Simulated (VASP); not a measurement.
# Mg (P6_3/mmc) in VASP: single point with PBEsol

Aim: the single point of Mg with PBEsol.

All numbers are computed with VASP 6.6.1; they aren't measurements. Logs are shortened: lines on timing, memory, paths and dates and some standing lists are left out, and cuts for length are marked.

## Step 1: The cell of the first run

The structure is hexagonal, space group P6_3/mmc (No. 194). The conventional cell has a = 2.437 Å, b = 2.437 Å, c = 3.940 Å, α = 90.00°, β = 90.00°, γ = 120.00°. Within 3.2 Å of Mg (site symmetry -6m2) lie 12 Mg at 2.42 to 2.44 Å.

## Step 2: Single point, PBEsol (10.13 Å³/atom)

POSCAR

```
Mg
1.0
    2.4368754663      0.0000000000      0.0000000000
   -1.2184377331      2.1103960597      0.0000000000
    0.0000000000      0.0000000000      3.9402895836
Mg
2
Direct
    0.3333333333      0.6666666667      0.2500000000
    0.6666666667      0.3333333333      0.7500000000
```

INCAR.step1

```
ALGO = Normal
EDIFF = 1E-6
ENCUT = 520
GGA = PS
GGA_COMPAT = F
ISIF = 2
ISMEAR = -1
LASPH = T
LCHARG = T
LORBIT = 11
LREAL = F
LWAVE = F
NBANDS = 9
NEDOS = 2001
NELM = 120
PREC = Accurate
SIGMA = 0.1
```

KPOINTS.step1

```
k-points
0
Gamma
  15 15 8
```

INCAR.step2

```
ALGO = Normal
EDIFF = 1E-6
ENCUT = 520
GGA = PS
GGA_COMPAT = F
ICHARG = 11
ISIF = 2
ISMEAR = -5
LASPH = T
LCHARG = F
LORBIT = 10
LREAL = F
LWAVE = F
NBANDS = 9
NEDOS = 2001
NELM = 120
PREC = Accurate
SIGMA = 0.1
```

KPOINTS.step2

```
k-points
0
Gamma
  23 23 12
```

Potentials or basis: VASP PAW PBE potentials, release 64 (Mg).

On the command line:

```console
$ cat potpaw_PBE.64/Mg/POTCAR > POTCAR
$ cp INCAR.step1 INCAR
$ cp KPOINTS.step1 KPOINTS
$ mpirun -np 1 vasp_std > vasp.out
$ cp INCAR.step2 INCAR
$ cp KPOINTS.step2 KPOINTS
$ mpirun -np 1 vasp_std > vasp.out
```

OUTCAR:

```text
EDIFF = 1E-6
   ENCUT = 520
   GGA = PS
   ICHARG = 11
   ISIF = 2
   ISMEAR = -5
   LASPH = T
   LORBIT = 10
   LREAL = F
   NELM = 120
   PREC = Accurate

 ion  position               nearest neighbor table
   1  0.333  0.667  0.250-   2 2.42   2 2.42   2 2.42   2 2.42   2 2.42   2 2.42   2 3.44   2 3.44
                             2 3.44   2 3.44   2 3.44   2 3.44
   2  0.667  0.333  0.750-   1 2.42   1 2.42   1 2.42   1 2.42   1 2.42   1 2.42   1 3.44   1 3.44
                             1 3.44   1 3.44   1 3.44   1 3.44

  LATTYP: Found a hexagonal cell.
 ALAT       =     2.4368754663
 C/A-ratio  =     1.6169433515

  Lattice vectors:

 A1 = (   2.4368754663,   0.0000000000,   0.0000000000)
 A2 = (  -1.2184377331,   2.1103960597,   0.0000000000)
 A3 = (   0.0000000000,   0.0000000000,   3.9402895836)

Analysis of symmetry for initial positions (statically):
=====================================================================
 Subroutine PRICEL returns:
 Original cell was already a primitive cell.

 Routine SETGRP: Setting up the symmetry group for a
 hexagonal supercell.

 Subroutine GETGRP returns: Found 24 space group operations
 (whereof 12 operations were pure point group operations)
 out of a pool of 24 trial point group operations.

The static configuration has the point symmetry D_3d.
 The point group associated with its full space group is D_6h.

Analysis of symmetry for dynamics (positions and initial velocities):
=====================================================================
 Subroutine PRICEL returns:
 Original cell was already a primitive cell.

 Routine SETGRP: Setting up the symmetry group for a
 hexagonal supercell.

 Subroutine GETGRP returns: Found 24 space group operations
 (whereof 12 operations were pure point group operations)
 out of a pool of 24 trial point group operations.

The dynamic configuration has the point symmetry D_3d.
 The point group associated with its full space group is D_6h.

 Subroutine INISYM returns: Found 24 space group operations
 (whereof 12 operations are pure point group operations),
 and found     1 'primitive' translations

----------------------------------------------------------------------------------------

                                     Primitive cell

  volume of cell :      20.2640

  direct lattice vectors                    reciprocal lattice vectors
     2.436875466  0.000000000  0.000000000     0.410361553  0.236922353  0.000000000
    -1.218437733  2.110396060  0.000000000     0.000000000  0.473844706  0.000000000
     0.000000000  0.000000000  3.940289584     0.000000000  0.000000000  0.253788454

  length of vectors
     2.436875466  2.436875466  3.940289584     0.473844706  0.473844706  0.253788454

[... 93 lines left out ...]
   NELECT =       4.0000    total number of electrons
   NUPDOWN=      -1.0000    fix difference up-down
   EMIN   =  10.00;   EMAX   =-10.00  energy-range for DOS
   EFERMI =   0.00;   METHOD = LEGACY
   ISMEAR =    -5;   SIGMA  =   0.10  broadening in eV -4-tet -1-fermi 0-gaus
   EFERMI_NEDOS =   21; number of points for ismear=-14 and -15
   IALGO  =     38    algorithm
   IMIX   =      4    mixing-type and parameters
     AMIX     =   0.40;   BMIX     =  1.00
     AMIX_MAG =   1.60;   BMIX_MAG =  1.00
  volume/ion in A,a.u.               =      10.13        68.37
  Fermi-wavevector in a.u.,A,eV,Ry     =   0.953205  1.801296 12.362252  0.908600
  Thomas-Fermi vector in A             =   2.081839
   LORBIT       =     10    0 simple, 1 ext, 2 COOP (PROOUT), +10 PAW based schemes
   GGA     = PS    functional components
   LHFCALC =     F    Hartree Fock is set to
   AEXX    =    0.0000 exact exchange contribution
   IVDW    =     0    specifies the selected vdW correction
   LEPSILON=     F    determine dielectric tensor
   LRPA    =     F    only Hartree local field effects (RPA)
 non-spin polarized calculation
 Fermi weights with tetrahedron method with Bloechl corrections
  energy-cutoff  :      520.00
  volume of cell :       20.26
 maximum number of plane-waves:       565

 number of electron       4.0000000 magnetization

 Free energy of the ion-electron system (eV)
  ---------------------------------------------------
  ext. energy  EPLUGINS =         0.00000000
  ---------------------------------------------------
  free energy    TOTEN  =         2.25282612 eV

  energy without entropy =        2.25282612  energy(sigma->0) =        2.25282612

 E-fermi :   8.7354     XC(G=0): -11.5726

 val. band max:        8.8878327387   @ k =   0.3478   0.0000   0.0000
 cond. band min:       8.5961842907   @ k =   0.4783   0.0000   0.5000
 fundamental gap:     -0.2916484480
 Fermi energy:         8.7353949857

 k-point     1 :       0.0000    0.0000    0.0000
  band No.  band energies     occupation
      1      -2.4383      2.00000
      2       5.8180      2.00000
      3       7.4713      2.00000
      4      25.0066      0.00000
      5      25.0066      0.00000
      6      26.1622      0.00000
      7      27.1671      0.00000
      8      27.1671      0.00000
      9      31.0378      0.00000
[... 265 lines left out ...]
 k-point    24 :       0.0870    0.0870    0.0000
  band No.  band energies     occupation
      1      -1.6610      2.00000
      2       6.3837      2.00000
      3       8.1551      2.16443
      4      19.3042      0.00000
      5      21.5967      0.00000
      6      25.9548      0.00000
      7      26.5013      0.00000
      8      27.3527      0.00000
      9      27.4155      0.00000

 [... further k-points ...]
[... 5 lines left out ...]
  --------------------------------------------------------------------------------------
  -------------------------------------------------------------------------------------
  Total       17.9187412     17.9187412     18.2103338      0.0000000      0.0000000      0.0000000
  in kB     1416.7480899   1416.7480900   1439.8029083      0.0000000      0.0000000      0.0000000
  external PRESSURE =    1424.4330294 kB  Pullay stress =       0.0000000 kB

 VOLUME and BASIS-vectors are now :
 -----------------------------------------------------------------------------
  energy-cutoff  :      520.00
  volume of cell :       20.26
      direct lattice vectors                 reciprocal lattice vectors
     2.436875466  0.000000000  0.000000000     0.410361553  0.236922353  0.000000000
    -1.218437733  2.110396060  0.000000000     0.000000000  0.473844706  0.000000000
     0.000000000  0.000000000  3.940289584     0.000000000  0.000000000  0.253788454

 POSITION                                       TOTAL-FORCE (eV/Angst)
 -----------------------------------------------------------------------------------
     -0.00000      1.40693      0.98507        -0.000000      0.000000      0.000000
      1.21844      0.70347      2.95522         0.000000     -0.000000      0.000000
 -----------------------------------------------------------------------------------
    total drift:                               -0.000000      0.000000     -0.000000

  FREE ENERGIE OF THE ION-ELECTRON SYSTEM (eV)
  ---------------------------------------------------
  free  energy   TOTEN  =         2.2528261218 eV

  energy  without entropy=        2.2528261218  energy(sigma->0) =        2.25282612

 total charge

# of ion       s       p       d       tot
------------------------------------------
    1        0.333   0.383   0.065   0.782
    2        0.333   0.383   0.065   0.782
--------------------------------------------------
tot          0.667   0.766   0.131   1.563
```

OUTCAR.step1:

```text
EDIFF = 1E-6
   ENCUT = 520
   GGA = PS
   ISIF = 2
   ISMEAR = -1
   LASPH = T
[... 518 lines left out ...]
    total drift:                               -0.000000      0.000000     -0.000000

  FREE ENERGIE OF THE ION-ELECTRON SYSTEM (eV)
  ---------------------------------------------------
  free  energy   TOTEN  =         2.2403783879 eV

  energy  without entropy=        2.2554387538  energy(sigma->0) =        2.24790857

 total charge

# of ion       s       p       d       tot
------------------------------------------
    1        0.335   0.381   0.066   0.782
    2        0.335   0.381   0.066   0.782
--------------------------------------------------
tot          0.670   0.762   0.132   1.564
```

OSZICAR.step1:

```text
N       E                     dE             d eps       ncg     rms          rms(c)
DAV:   1     0.636214034624E+01    0.63621E+01   -0.15792E+03  2430   0.349E+02
DAV:   2     0.208388457093E+01   -0.42783E+01   -0.41729E+01  3557   0.384E+01
DAV:   3     0.203607007322E+01   -0.47814E-01   -0.47623E-01  3069   0.342E+00
DAV:   4     0.203592949021E+01   -0.14058E-03   -0.14058E-03  3041   0.176E-01
DAV:   5     0.203592900781E+01   -0.48240E-06   -0.48242E-06  2932   0.942E-03    0.129E+00
DAV:   6     0.216360027363E+01    0.12767E+00   -0.30807E-03  2663   0.419E-01    0.822E-01
DAV:   7     0.223941481306E+01    0.75815E-01   -0.90307E-03  2560   0.736E-01    0.373E-02
DAV:   8     0.224033071364E+01    0.91590E-03   -0.19421E-04  2642   0.100E-01    0.924E-03
DAV:   9     0.224037782204E+01    0.47108E-04   -0.16805E-05  2722   0.299E-02    0.176E-03
DAV:  10     0.224037838795E+01    0.56590E-06   -0.28960E-07  1787   0.361E-03
   1 F= 0.22403784E+01 E0= 0.22479086E+01  d E =-.150604E-01
```

It took 61 s on 1 thread of Intel Xeon 8481C, shared host; peak memory 0.19 GiB.

Results:

```
Valence electrons inside the program's atomic spheres : Mg 0.78
```

Caveat: the PAW data sets were made with another functional, which shifts forces and pressure a little.
